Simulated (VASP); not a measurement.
# KMgF3 (R-3m) in VASP: notebook

KMgF3 is run at these levels: PBEsol; tasks: single point.

Program: VASP 6.6.1. These are calculated values, not measurements. Logs are shortened: lines on timing, memory, paths and dates and some standing lists are left out, and cuts for length are marked.

### Step 1. The cell of the first run

It takes space group R-3m (No. 166, trigonal). Conventional cell: a = 4.723 Å, b = 4.723 Å, c = 9.834 Å, α = 90.00°, β = 90.00°, γ = 120.00°. K (site symmetry -3m) has 6 F at 2.36 Å and 6 Mg at 3.18 Å within 3.2 Å. Mg (site symmetry -3m) has 6 F at 2.13 Å within 2.8 Å. Within 2.8 Å of F (site symmetry 2/m) lie 2 Mg at 2.13 Å and 2 K at 2.36 Å and 4 F at 2.36 Å.

### Step 2. Single point, PBEsol

Input file INCAR:

```
ALGO = Normal
EDIFF = 1E-6
ENCUT = 600
GGA = PS
GGA_COMPAT = F
ISIF = 2
ISMEAR = 0
LASPH = T
LCHARG = F
LREAL = F
LWAVE = F
NBANDS = 24
NELM = 120
PREC = Accurate
SIGMA = 0.05
```

Input file KPOINTS:

```
k-points
0
Gamma
  6 6 6
```

Input file POSCAR:

```
KMgF3
1.0
    4.1189883247      0.7792680614      0.7792680614
    0.7792680614      4.1189883247      0.7792680614
    0.7792680614      0.7792680614      4.1189883247
K Mg F
1 1 3
Direct
    0.5000000000      0.5000000000      0.5000000000
    0.0000000000      0.0000000000      0.0000000000
    0.5000000000      0.0000000000      0.0000000000
    0.0000000000      0.5000000000      0.0000000000
    0.0000000000      0.0000000000      0.5000000000
```

Potentials or basis: VASP PAW PBE potentials, release 64 (K_sv, Mg, F).

The run is started by

```console
$ cat potpaw_PBE.64/K_sv/POTCAR potpaw_PBE.64/Mg/POTCAR potpaw_PBE.64/F/POTCAR > POTCAR
$ mpirun -np 1 vasp_std > vasp.out
```

OUTCAR:

```text
EDIFF = 1E-6
   ENCUT = 600
   GGA = PS
   ISIF = 2
   ISMEAR = 0
   LASPH = T
   LREAL = F
   NELM = 120
   PREC = Accurate

 ion  position               nearest neighbor table
   1  0.500  0.500  0.500-   3 2.36   4 2.36   3 2.36   5 2.36   4 2.36   5 2.36   2 3.18   2 3.18
                             2 3.18   2 3.18   2 3.18   2 3.18
   2  0.000  0.000  0.000-   3 2.13   4 2.13   5 2.13   5 2.13   4 2.13   3 2.13   1 3.18   1 3.18
                             1 3.18   1 3.18   1 3.18   1 3.18
   3  0.500  0.000  0.000-   2 2.13   2 2.13   1 2.36   1 2.36
   4  0.000  0.500  0.000-   2 2.13   2 2.13   1 2.36   1 2.36
   5  0.000  0.000  0.500-   2 2.13   2 2.13   1 2.36   1 2.36

  LATTYP: Found a trigonal (rhomboedric) cell.
 ALAT       =     4.2638693979
 COS(alpha) =     0.3865030675

  Lattice vectors:

 A1 = (   4.1189883247,   0.7792680614,   0.7792680614)
 A2 = (   0.7792680614,   4.1189883247,   0.7792680614)
 A3 = (   0.7792680614,   0.7792680614,   4.1189883247)

Analysis of symmetry for initial positions (statically):
=====================================================================
 Subroutine PRICEL returns:
 Original cell was already a primitive cell.

 Routine SETGRP: Setting up the symmetry group for a
 trigonal (rhombohedral) supercell.

 Subroutine GETGRP returns: Found 12 space group operations
 (whereof 12 operations were pure point group operations)
 out of a pool of 12 trial point group operations.

The static configuration has the point symmetry D_3d.

Analysis of symmetry for dynamics (positions and initial velocities):
=====================================================================
 Subroutine PRICEL returns:
 Original cell was already a primitive cell.

 Routine SETGRP: Setting up the symmetry group for a
 trigonal (rhombohedral) supercell.

 Subroutine GETGRP returns: Found 12 space group operations
 (whereof 12 operations were pure point group operations)
 out of a pool of 12 trial point group operations.

The dynamic configuration has the point symmetry D_3d.

 Subroutine INISYM returns: Found 12 space group operations
 (whereof 12 operations are pure point group operations),
 and found     1 'primitive' translations

----------------------------------------------------------------------------------------

                                     Primitive cell

  volume of cell :      63.3256

  direct lattice vectors                    reciprocal lattice vectors
     4.118988325  0.779268061  0.779268061     0.258328552 -0.041097724 -0.041097724
     0.779268061  4.118988325  0.779268061    -0.041097724  0.258328552 -0.041097724
     0.779268061  0.779268061  4.118988325    -0.041097724 -0.041097724  0.258328552

  length of vectors
     4.263869398  4.263869398  4.263869398     0.264786114  0.264786114  0.264786114

  position of ions in fractional coordinates (direct lattice)
     0.500000000  0.500000000  0.500000000
     0.000000000  0.000000000  0.000000000
     0.500000000  0.000000000  0.000000000
     0.000000000  0.500000000  0.000000000
     0.000000000  0.000000000  0.500000000

  ion indices of the primitive-cell ions
   primitive index   ion index
                 1           1
                 2           2
                 3           3
                 4           4
                 5           5

----------------------------------------------------------------------------------------

 KPOINTS: k-points

Automatic generation of k-mesh.
 Grid dimensions read from file:
 generate k-points for:    6    6    6

 Generating k-lattice:

  Cartesian coordinates                     Fractional coordinates (reciprocal lattice)
     0.043054759 -0.006849621 -0.006849621     0.166666667  0.000000000  0.000000000
    -0.006849621  0.043054759 -0.006849621     0.000000000  0.166666667  0.000000000
    -0.006849621 -0.006849621  0.043054759     0.000000000  0.000000000  0.166666667

  Length of vectors
     0.044131019  0.044131019  0.044131019

  Shift w.r.t. Gamma in fractional coordinates (k-lattice)
     0.000000000  0.000000000  0.000000000

 Subroutine IBZKPT returns following result:
 ===========================================

 Found     32 irreducible k-points:

 Following reciprocal coordinates:
            Coordinates               Weight
  0.000000  0.000000  0.000000      1.000000
  0.166667  0.000000  0.000000      6.000000
  0.333333 -0.000000 -0.000000      6.000000
  0.500000 -0.000000  0.000000      3.000000
  0.166667  0.166667  0.000000      6.000000
  0.333333  0.166667  0.000000     12.000000
[... 16 lines left out ...]
  0.500000  0.500000  0.166667      6.000000
 -0.333333  0.500000  0.166667     12.000000
 [... further k-points ...]
   k-points           NKPTS =     32   k-points in BZ     NKDIM =     32   number of bands    NBANDS=     24
   number of dos      NEDOS =    301   number of ions     NIONS =      5
   total plane-waves  NPLWV =  46656
   dimension x,y,z NGX =    36 NGY =   36 NGZ =   36
   dimension x,y,z NGXF=    72 NGYF=   72 NGZF=   72
   ions per type =               1   1   3
   NGX,Y,Z   is equivalent  to a cutoff of  14.04, 14.04, 14.04 a.u.
   NGXF,Y,Z  is equivalent  to a cutoff of  28.07, 28.07, 28.07 a.u.
 SYSTEM =  unknown system
   PREC   = accura    normal or accurate (medium, high low for compatibility)
   ISTART =      0    job   : 0-new  1-cont  2-samecut
   ICHARG =      2    charge: 1-file 2-atom 10-const
   ISPIN  =      1    spin polarized calculation?
   LNONCOLLINEAR =      F non collinear calculations
   LSORBIT =      F    spin-orbit coupling
   LASPH  =      T    aspherical Exc in radial PAW
   ENCUT  =  600.0 eV  44.10 Ry    6.64 a.u.   8.52  8.52  8.52*2*pi/ulx,y,z
   NELM   =    120;   NELMIN=  2; NELMDL= -5     # of ELM steps
   EDIFF  = 0.1E-05   stopping-criterion for ELM
   LREAL  =      F    real-space projection
   EDIFFG = 0.1E-04   stopping-criterion for IOM
   NSW    =      0    number of steps for IOM
   IBRION =     -1    ionic relax: 0-MD 1-quasi-New 2-CG
   NFREE  =      0    steps in history (QN), initial steepest desc. (CG)
   ISIF   =      2    stress and relaxation
   ISYM   =      2    0-nonsym 1-usesym 2-fastsym
   POTIM  = 0.5000    time-step for ionic-motion
   TEBEG  =    0.0;   TEEND  =   0.0 temperature during run
   PSTRESS=    0.0 pullay stress
   NELECT =      32.0000    total number of electrons
   NUPDOWN=      -1.0000    fix difference up-down
   EMIN   =  10.00;   EMAX   =-10.00  energy-range for DOS
   EFERMI =   0.00;   METHOD = LEGACY
   ISMEAR =     0;   SIGMA  =   0.05  broadening in eV -4-tet -1-fermi 0-gaus
   EFERMI_NEDOS =   21; number of points for ismear=-14 and -15
   IALGO  =     38    algorithm
   IMIX   =      4    mixing-type and parameters
     AMIX     =   0.40;   BMIX     =  1.00
     AMIX_MAG =   1.60;   BMIX_MAG =  1.00
  volume/ion in A,a.u.               =      12.67        85.47
  Fermi-wavevector in a.u.,A,eV,Ry     =   1.303962  2.464132 23.134232  1.700318
  Thomas-Fermi vector in A             =   2.434930
   LORBIT       =      0    0 simple, 1 ext, 2 COOP (PROOUT), +10 PAW based schemes
   GGA     = PS    functional components
   LHFCALC =     F    Hartree Fock is set to
   AEXX    =    0.0000 exact exchange contribution
   IVDW    =     0    specifies the selected vdW correction
   LEPSILON=     F    determine dielectric tensor
   LRPA    =     F    only Hartree local field effects (RPA)
 non-spin polarized calculation
 Gauss-broadening in eV      SIGMA  =   0.05
  energy-cutoff  :      600.00
  volume of cell :       63.33
 maximum number of plane-waves:      2143
 NGX is ok and might be reduce to    36

 number of electron      31.9999982 magnetization

 Free energy of the ion-electron system (eV)
  ---------------------------------------------------
  ext. energy  EPLUGINS =         0.00000000
  ---------------------------------------------------
  free energy    TOTEN  =       -21.45692026 eV

  energy without entropy =      -21.45692026  energy(sigma->0) =      -21.45692026

 E-fermi :   0.5863     XC(G=0):  -9.8099

 val. band max:        0.3430245989   @ k =   0.5000   0.5000   0.5000
 cond. band min:       3.3623457956   @ k =   0.0000   0.0000   0.0000
 fundamental gap:      3.0193211967
 Fermi energy:         0.5862861742

 k-point     1 :       0.0000    0.0000    0.0000
  band No.  band energies     occupation
      1     -26.5654      2.00000
      2     -21.0965      2.00000
      3     -20.0230      2.00000
      4     -20.0230      2.00000
      5     -10.5195      2.00000
      6     -10.5195      2.00000
[... 16 lines left out ...]
     23      12.3348      0.00000
     24      12.3348      0.00000

 k-point     2 :       0.1667    0.0000    0.0000
  band No.  band energies     occupation
      1     -26.5467      2.00000
      2     -21.0817      2.00000
      3     -20.1129      2.00000
      4     -20.0320      2.00000
      5     -10.4401      2.00000
      6     -10.3292      2.00000
[... 16 lines left out ...]
     23      12.8710      0.00000
     24      12.9716      0.00000

 k-point     3 :       0.3333   -0.0000   -0.0000
  band No.  band energies     occupation
      1     -26.5087      2.00000
      2     -21.0418      2.00000
      3     -20.2997      2.00000
      4     -20.0500      2.00000
      5     -10.3018      2.00000
      6     -10.2746      2.00000
[... 16 lines left out ...]
     23      13.0978      0.00000
     24      13.7901      0.00000
[... 514 lines left out ...]
 k-point    23 :       0.5000    0.5000    0.1667
  band No.  band energies     occupation
      1     -26.4924      2.00000
      2     -20.9722      2.00000
      3     -20.3210      2.00000
      4     -20.0740      2.00000
      5     -10.4419      2.00000
      6     -10.3212      2.00000
[... 16 lines left out ...]
     23      13.4696      0.00000
     24      13.8092      0.00000

 k-point    24 :      -0.3333    0.5000    0.1667
  band No.  band energies     occupation
      1     -26.4790      2.00000
      2     -20.9062      2.00000
      3     -20.5246      2.00000
      4     -20.0250      2.00000
      5     -10.4069      2.00000
      6     -10.1514      2.00000
[... 16 lines left out ...]
     23      13.5157      0.00000
     24      13.9733      0.00000

 [... further k-points ...]

------------------------ aborting loop because EDIFF is reached ----------------------------------------

  FORCE on cell =-STRESS in cart. coord.  units (eV):
  Direction    XX          YY          ZZ          XY          YZ          ZX
  --------------------------------------------------------------------------------------
  -------------------------------------------------------------------------------------
  Total        4.2654569      4.2654569      4.2654569     -7.9777120     -7.9777120     -7.9777120
  in kB      107.9187594    107.9187594    107.9187594   -201.8411638   -201.8411638   -201.8411638
  external PRESSURE =     107.9187594 kB  Pullay stress =       0.0000000 kB

 VOLUME and BASIS-vectors are now :
 -----------------------------------------------------------------------------
  energy-cutoff  :      600.00
  volume of cell :       63.33
      direct lattice vectors                 reciprocal lattice vectors
     4.118988325  0.779268061  0.779268061     0.258328552 -0.041097724 -0.041097724
     0.779268061  4.118988325  0.779268061    -0.041097724  0.258328552 -0.041097724
     0.779268061  0.779268061  4.118988325    -0.041097724 -0.041097724  0.258328552

 POSITION                                       TOTAL-FORCE (eV/Angst)
 -----------------------------------------------------------------------------------
      2.83876      2.83876      2.83876        -0.000000      0.000000      0.000000
      0.00000      0.00000      0.00000         0.000000     -0.000000      0.000000
      2.05949      0.38963      0.38963        -0.000000     -0.000000      0.000000
      0.38963      2.05949      0.38963         0.000000     -0.000000      0.000000
      0.38963      0.38963      2.05949        -0.000000     -0.000000     -0.000000
 -----------------------------------------------------------------------------------
    total drift:                                0.000000      0.000000     -0.000000

  FREE ENERGIE OF THE ION-ELECTRON SYSTEM (eV)
  ---------------------------------------------------
  free  energy   TOTEN  =       -21.4569202566 eV

  energy  without entropy=      -21.4569202566  energy(sigma->0) =      -21.45692026
```

Run time: 1.7 min. Hardware: 1 thread of Intel Xeon 8259CL, shared host; peak memory 0.24 GiB.

What came out:

```yaml
Free_energy: -21.4569 eV
Pressure: 10.8 GPa
Band_gap_on_the_k_mesh: 3.02 eV (least direct gap 3.03 eV)
```

Caveat: the cell stands under pressure; the PAW data sets were made with another functional, which shifts forces and pressure a little.

### Step 3. Single point, PBEsol

Input file INCAR:

```
SYSTEM = KMgF3
  ALGO = Normal
  EDIFF = 1E-6
  ENCUT = 600
  GGA = PS
  GGA_COMPAT = .FALSE.
  ISIF = 2
  ISMEAR = 0
  LASPH = .TRUE.
  LCHARG = .TRUE.
  LELF = .TRUE.
  LREAL = .FALSE.
  LVHAR = .TRUE.
  LWAVE = .FALSE.
  NBANDS = 24
  NELM = 120
  PREC = Accurate
  SIGMA = 0.05
```

Input file KPOINTS:

```
k-points
0
G
  6 6 6
  0 0 0
```

POSCAR, as its differences from that of step 2:

```diff
@@ -2,5 +2,5 @@
 1.0
-    4.1189883247      0.7792680614      0.7792680614
-    0.7792680614      4.1189883247      0.7792680614
-    0.7792680614      0.7792680614      4.1189883247
+    3.9882139495     -0.0952815619     -0.0952815619
+   -0.0952815619      3.9882139495     -0.0952815619
+   -0.0952815619     -0.0952815619      3.9882139495
 K Mg F
```

Potentials or basis: VASP PAW PBE potentials, release 64 (K_sv, Mg, F).

The run is started by

```console
$ cat potpaw_PBE.64/K_sv/POTCAR potpaw_PBE.64/Mg/POTCAR potpaw_PBE.64/F/POTCAR > POTCAR
$ mpirun -np 1 vasp_std > vasp.out
```

Wall time 68 s (1 thread of Intel Xeon 8259CL, shared host); peak memory 0.21 GiB.

It converged, with:

* Free energy: -25.2061 eV
* Pressure: -0.1 GPa
* Band gap on the k mesh: 7.05 eV (least direct gap 7.25 eV)

Stress tensor (GPa, compression positive):
```
-0.06  2.23  2.23
 2.23 -0.06  2.23
 2.23  2.23 -0.06
```

Levels at points of the mesh, in eV from the valence-band top:
```tsv
k point	band 12	band 13	band 14	band 15	band 16	band 17	band 18	band 19	band 20	band 21
(0.00, 0.00, 0.00)	-0.67	-0.67	-0.37	-0.37	-0.20	7.05	9.86	9.86	11.74	12.26
(0.50, 0.00, 0.00)	-0.94	-0.92	-0.90	-0.73	-0.41	9.89	10.21	10.91	12.43	12.77
(0.50, 0.50, 0.00)	-1.14	-1.05	-0.96	-0.93	-0.04	10.70	11.48	12.31	12.40	12.69
(0.50, 0.50, 0.50)	-1.18	-1.18	-0.03	-0.03	0.00	9.96	10.41	10.41	13.75	14.00
```

Caveat: the PAW data sets were made with another functional, which shifts forces and pressure a little.

### Step 4. Single point, PBEsol

Input file INCAR:

```
SYSTEM = KMgF3
  ALGO = Normal
  EDIFF = 1E-6
  ENCUT = 600
  GGA = PS
  GGA_COMPAT = .False.
  ISIF = 2
  ISMEAR = 0
  LASPH = .True.
  LCHARG = .False.
  LREAL = .False.
  LWAVE = .False.
  NBANDS = 24
  NELM = 120
  PREC = Accurate
  SIGMA = 0.05
```

Input file KPOINTS:

```
k-points
0
Gamma
  6 6 6
  0 0 0
```

POSCAR, as its differences from that of step 3:

```diff
@@ -2,5 +2,5 @@
 1.0
-    3.9882139495     -0.0952815619     -0.0952815619
-   -0.0952815619      3.9882139495     -0.0952815619
-   -0.0952815619     -0.0952815619      3.9882139495
+    3.9885460325      0.1035985982      0.1035985982
+    0.1035985982      3.9885460325      0.1035985982
+    0.1035985982      0.1035985982      3.9885460325
 K Mg F
```

The run is started by

```console
$ cat potpaw_PBE.64/K_sv/POTCAR potpaw_PBE.64/Mg/POTCAR potpaw_PBE.64/F/POTCAR > POTCAR
$ mpirun -np 1 vasp_std > vasp.out
```

Run time: 66 s. Hardware: 1 thread of Intel Xeon 8259CL, shared host; peak memory 0.21 GiB.

Results (log left out):

```
Free energy            : -25.1978 eV
Pressure               : 0.0 GPa
Band gap on the k mesh : 7.03 eV (least direct gap 7.26 eV)
```

Stress tensor (GPa, compression positive):
```
-0.03 -2.39 -2.39
-2.39 -0.03 -2.39
-2.39 -2.39 -0.03
```

Levels at points of the mesh, in eV from the valence-band top:
| k point | band 13 | band 14 | band 15 | band 16 | band 17 | band 18 | band 19 | band 20 |
| --- | --- | --- | --- | --- | --- | --- | --- | --- |
| (0.00, 0.00, 0.00) | -0.57 | -0.54 | -0.23 | -0.23 | 7.03 | 9.85 | 9.85 | 11.99 |
| (0.50, 0.00, 0.00) | -0.93 | -0.90 | -0.77 | -0.40 | 9.86 | 10.18 | 10.88 | 12.55 |
| (0.50, 0.50, 0.00) | -1.06 | -0.97 | -0.93 | -0.04 | 10.68 | 11.48 | 12.26 | 12.40 |
| (0.50, 0.50, 0.50) | -1.19 | -0.07 | 0.00 | 0.00 | 10.10 | 10.10 | 10.56 | 13.74 |

Caveat: the PAW data sets were made with another functional, which shifts forces and pressure a little. A k mesh can miss the band edges.

### Step 5. Overview

| cell | gap on the mesh (eV) | pressure (GPa) |
| --- | --- | --- |
| a = 4.264 Å, angles 67.3°, 5 atoms | 3.02 | 10.8 |
| a = 3.990 Å, angles 92.7°, 5 atoms | 7.05 | -0.1 |
| a = 3.991 Å, angles 87.0°, 5 atoms | 7.03 | 0.0 |

Alike in all rows: task single point; level PBEsol; potentials or basis VASP PAW PBE potentials, release 64 (K_sv, Mg, F); no spin polarisation; k mesh 6 × 6 × 6; cutoff (eV) 600; smearing gaussian 0.05 eV.

Caveats: the PAW data sets were made with another functional, which shifts forces and pressure a little; the cell stands under pressure (at least some runs).

Total energies depend on the potentials used, so only differences within one code and one set of settings carry meaning.
